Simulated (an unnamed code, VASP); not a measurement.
# Two plane-wave programs on Ge

```xyz
2
Lattice="-2.5917 2.5621 1.4481 2.5358 -2.5621 1.3455 2.5917 2.5621 -1.4481" Properties=species:S:1:pos:R:3 pbc="T T T"
Ge    2.5428   -1.2811    0.9953
Ge   -0.0070    3.8432    0.3502
```

Change from the starting cell: strain -0.0400 x Voigt [0, 0, 0, 0, 1, 0], atoms carried along.

Alike in both runs: task single point; functional PBEsol; k mesh 24 × 24 × 24; occupations gaussian, width 0.15 eV; no spin polarisation.

```csv
,VASP,unnamed code
version,VASP 6.6.1,unnamed code
potentials or method,"VASP PAW PBE potentials, release 64 (Ge_d)","scalar-relativistic, plane waves, PAW"
plane-wave cutoff (eV),520,420
valence electrons in the cell,28,28
```

VASP gave:

* gap on the k mesh at the Fermi level (eV): none
* pressure (GPa): 0.0
* traceless stress, the component that is largest in VASP (GPa): 1.86
* rms of the force components (eV/Å): 0.029

Task: Which values does the unnamed code return?

Result: gap on the k mesh at the Fermi level (eV): none; pressure (GPa): 0.1; traceless stress, the component that is largest in VASP (GPa): 1.86; rms of the force components (eV/Å): 0.029.

VASP's potentials were made for PBE, not for PBEsol. Atom by atom the forces differ by 0.000 eV/Å (rms over components). A gap of «none» marks a metal or a gap that the smearing closes. The functional is the same, so the differences come from potentials, cutoffs and numerics.

Cost of the runs:

- unnamed code: 52 s of wall time on 1 thread of an Intel Xeon 6975P-C (Granite Rapids), started by `dft run input.yaml --threads 1 --pin off --max-ram 2560MiB --backend cpu --events-out ev --progress --plain --runs-dir out`.

Each run was timed once on a shared host, so it is rough. A time includes anything else that the run computed. The unnamed code was a development build.
